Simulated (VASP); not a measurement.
Mg2Cl:

```xyz
9
Lattice="6.0893 0.0000 0.0000 -3.0447 5.2735 0.0000 0.0000 0.0000 6.9286" Properties=species:S:1:pos:R:3 pbc="T T T"
Mg    0.4822    1.6861    1.9946
Mg    1.3434    4.8481    4.3041
Mg   -1.8256    4.0129    6.6137
Mg    1.2191    1.2607    4.9340
Mg    3.5269    3.5874    2.6245
Mg    4.3880    0.4254    0.3149
Cl    2.9204    0.0000    2.3095
Cl   -1.4602    2.5291    4.6191
Cl    1.5845    2.7444    0.0000
```

* Program: VASP 6.6.1
* Task: relaxation of cell and atoms
* Functional: PBE
* Potentials or basis: VASP PAW PBE potentials, release 64 (Mg, Cl)
* Cutoff: 600 eV
* k mesh: 6 × 6 × 6
* Occupations: gaussian, width 0.1 eV
* Spin: no spin polarisation

At the start: pressure 0.1 GPa; volume 24.72 Å³/atom.

Task: Where does the relaxation end?

Result: Over 35 steps the energy falls by 6.8 meV/atom and the volume is 24.47 Å³/atom (-1.0 %); space group P3_121 (No. 152, to 0.1 Å) before and after.

The path:
```
step  energy change (eV)  largest force (eV/Å)  pressure (GPa)  volume (Å³)
   1              0.0000                0.0373            0.09       222.49
   2             -0.0012                0.0295            0.03       222.93
   3             -0.0027                0.0219           -0.07       224.10
   4             -0.0027                0.0231           -0.08       224.24
   5             -0.0032                0.0241            0.00       223.79
   6             -0.0033                0.0253            0.03       223.60
   7             -0.0037                0.0241            0.02       223.65
   8             -0.0048                0.0241            0.00       223.80
   9             -0.0063                0.0367           -0.05       224.10
  10             -0.0066                0.0767           -0.12       224.70
  11             -0.0069                0.0601           -0.09       224.46
  12             -0.0071                0.0604           -0.09       224.43
  13             -0.0078                0.0615           -0.08       224.32
  14             -0.0090                0.0637           -0.07       224.11
  15             -0.0115                0.0688           -0.05       223.69
  16             -0.0161                0.0821            0.00       222.84
  17             -0.0214                0.1205            0.14       221.11
  18             -0.0245                0.1104            0.09       221.22
  19             -0.0311                0.0870           -0.04       221.52
  20             -0.0320                0.0869           -0.23       222.08
  21             -0.0338                0.0767           -0.15       221.81
  22             -0.0381                0.0657           -0.03       220.91
  23             -0.0414                0.0568            0.19       219.35
  24             -0.0454                0.0651            0.06       220.26
  25             -0.0484                0.0807           -0.13       221.64
  26             -0.0486                0.0833           -0.18       222.10
  27             -0.0525                0.0641           -0.11       221.60
  28             -0.0569                0.0318            0.02       220.72
  29             -0.0568                0.0365            0.27       218.98
  30             -0.0583                0.0255            0.14       219.85
  31             -0.0601                0.0200           -0.08       221.08
  32             -0.0601                0.0192           -0.05       220.92
  33             -0.0606                0.0133           -0.01       220.42
  34             -0.0607                0.0145            0.03       220.00
  35             -0.0609                0.0069           -0.01       220.22
```

Final structure:
```
CELL_PARAMETERS angstrom
6.28011 0.00000 0.00000
-3.14005 5.43873 0.00000
0.00000 0.00000 6.44750
ATOMIC_POSITIONS crystal
Mg 0.21035 0.37426 0.31431
Mg 0.62574 0.83610 0.64765
Mg 0.16390 0.78965 0.98098
Mg 0.37426 0.21035 0.68569
Mg 0.83610 0.62574 0.35235
Mg 0.78965 0.16390 0.01902
Cl 0.49170 0.00000 0.33333
Cl 0.00000 0.49170 0.66667
Cl 0.50830 0.50830 0.00000
```
